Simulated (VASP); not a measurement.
A run of VASP 6.6.1:

INCAR

```
  PREC = Accurate
  ENCUT = 400
  EDIFF = 1E-6
  ISMEAR = 0
  SIGMA = 0.03
  LREAL = False
  LASPH = True
  NELM = 120
  ALGO = Normal
  ISIF = 2
  LWAVE = False
  LCHARG = False
  LDIPOL = True
  IDIPOL = 3
  DIPOL = 0.5 0.5 0.285
  GGA = PS
  IVDW = 13
  NBANDS = 20
  GGA_COMPAT = False
  NELMDL = -8
```

The input KPOINTS:

```
regular mesh
0
Gamma
  12 12 1
```

File POSCAR:

```
MoS2
1.0
    3.1251715852      0.0000000000      0.0000000000
   -1.5625857926      2.7064779839      0.0000000000
    0.0000000000      0.0000000000     30.0399999981
S Mo
2 1
Direct
    0.6666666667      0.3333333333      0.2329752605
    0.6666666667      0.3333333333      0.3369315304
    0.3333333333      0.6666666667      0.2849533955
```

Potentials or basis: VASP PAW PBE potentials, release 64 (S, Mo_sv).

Launch:

```sh
$ cat potpaw_PBE.64/S/POTCAR potpaw_PBE.64/Mo_sv/POTCAR > POTCAR
$ mpirun -np 1 vasp_std > vasp.out
```

Hardware: 1 thread of Intel(R) Xeon(R) Processor (Emerald Rapids), with other jobs on the host.

How long does it take, and how much memory?

Run time: 89 s on 1 thread of Intel(R) Xeon(R) Processor (Emerald Rapids) (shared host), peak memory 0.29 GiB. Counts: scf iterations 26, k points 19.
